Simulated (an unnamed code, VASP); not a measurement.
## Cs2SnI6: VASP beside the unnamed code

```
Cs Sn I
1.0
     0.00000    5.78031    5.78031
     5.78031    0.00000    5.78031
     5.78031    5.78031    0.00000
Cs Sn I
2 1 6
Cartesian
  2.8902 2.8902 2.8902
  8.6705 8.6705 8.6705
  0.0000 0.0000 0.0000
  2.8702 5.7803 5.7803
  5.7803 2.8702 5.7803
  8.6905 5.7803 5.7803
  5.7803 8.6905 5.7803
  5.7803 5.7803 2.8702
  5.7803 5.7803 8.6905
```

Alike in both runs: functional PBEsol; k mesh 6 × 6 × 6; occupations gaussian, width 0.01 eV; no spin polarisation.

The unnamed code relaxed the structure, and its values are those at the end. VASP's run is a single point on that final structure, the one shown.

```csv
,VASP,unnamed code
version,VASP 6.6.1,unnamed code
potentials or method,"VASP PAW PBE potentials, release 64 (Cs_sv, Sn_d, I)","scalar-relativistic, plane waves, PAW"
plane-wave cutoff (eV),500,420
valence electrons in the cell,74,134
```

```csv
,VASP,unnamed code,unnamed code less VASP
gap on the k mesh at the Fermi level (eV),none,none,-
pressure (GPa),0.0,0.0,-0.03
```

VASP's potentials were made for PBE, not for PBEsol. A gap of «none» marks a metal or a gap that the smearing closes. VASP's potentials hold 74 valence electrons a cell and the unnamed code's 134, so a difference there can come from the potentials and not from the codes.

Spin-orbit coupling is off throughout.

Time and hardware:

|  | VASP | unnamed code |
| --- | --- | --- |
| wall time | not given | 151 s |
| run on | 1 core | 4 threads |
| processor | virtual AMD Turin | AMD EPYC (Zen 3) |
| launch command | `mpirun -np 1 vasp_std > vasp.out` | `dft run input.yaml --threads 4 --pin off --max-ram 10240MiB --backend cpu --events-out ev --progress --plain --runs-dir out` |

Each run was timed once on a shared host, so it is rough. The unnamed code's time covers its whole relaxation, of 6 steps. The unnamed code was a development build.
